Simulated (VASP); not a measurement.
Set up this calculation in VASP 6.6.1, as the native input.

```yaml
Task: single point
Functional: PBE
Potentials_or_basis: VASP PAW PBE potentials, release 64 (Be, Ga_d, C)
Cutoff: 600 eV
k_mesh: 6 × 6 × 6
Occupations: gaussian, width 0.2 eV
Spin: no spin polarisation
Dipole_correction: no
Further_INCAR_settings: ALGO = Normal; EDIFF = 1e-06; NBANDS = 28
```

The structure of Be4Ga2C lies in POSCAR:

```
Be4Ga2C
1.0
    0.0000000000      0.0000000000      4.2031619708
    4.7172653687      0.0000000000      0.0000000000
    0.0000000000      4.7172653687      0.0000000000
Be Ga C
4 2 1
Direct
    0.1146653973      0.2006156419      0.5000000000
    0.1146653973      0.7993843581      0.5000000000
    0.1146653973      0.5000000000      0.2006156419
    0.1146653973      0.5000000000      0.7993843581
    0.6136285425      0.5000000000      0.0000000000
    0.6136285425      0.0000000000      0.5000000000
    0.9298607957      0.0000000000      0.0000000000
```

The input as run:

INCAR

```
PREC     = Accurate       # precision mode
ENCUT    = 600            # plane-wave cutoff, eV
EDIFF    = 1E-6           # SCF threshold, eV
ISMEAR   = 0              # smearing method
SIGMA    = 0.2            # smearing width, eV
LREAL    = F              # projectors in reciprocal space
LASPH    = T              # aspherical terms in the spheres
NELM     = 120            # most SCF steps
ALGO     = Normal         # electronic algorithm
ISIF     = 2              # what is computed and relaxed
LWAVE    = F              # write WAVECAR
LCHARG   = F              # write CHGCAR
GGA      = PE             # functional
NBANDS   = 28             # bands
GGA_COMPAT= F
```

KPOINTS

```
Automatic mesh
0
Gamma
  6 6 6
```

Potentials or basis: VASP PAW PBE potentials, release 64 (Be, Ga_d, C).

Command:

```sh
$ cat potpaw_PBE.64/Be/POTCAR potpaw_PBE.64/Ga_d/POTCAR potpaw_PBE.64/C/POTCAR > POTCAR
$ mpirun -np 1 vasp_std > vasp.out
```

Results of the run:

```
Pressure               : 0.0 GPa
Largest force          : 0.100 eV/Å
Band gap on the k mesh : zero (bands 19 and 20 overlap by 2.61 eV)
```

Run time: 95 s on 1 thread of Intel(R) Xeon(R) Processor (Emerald Rapids) (shared host), peak memory 0.3 GiB.
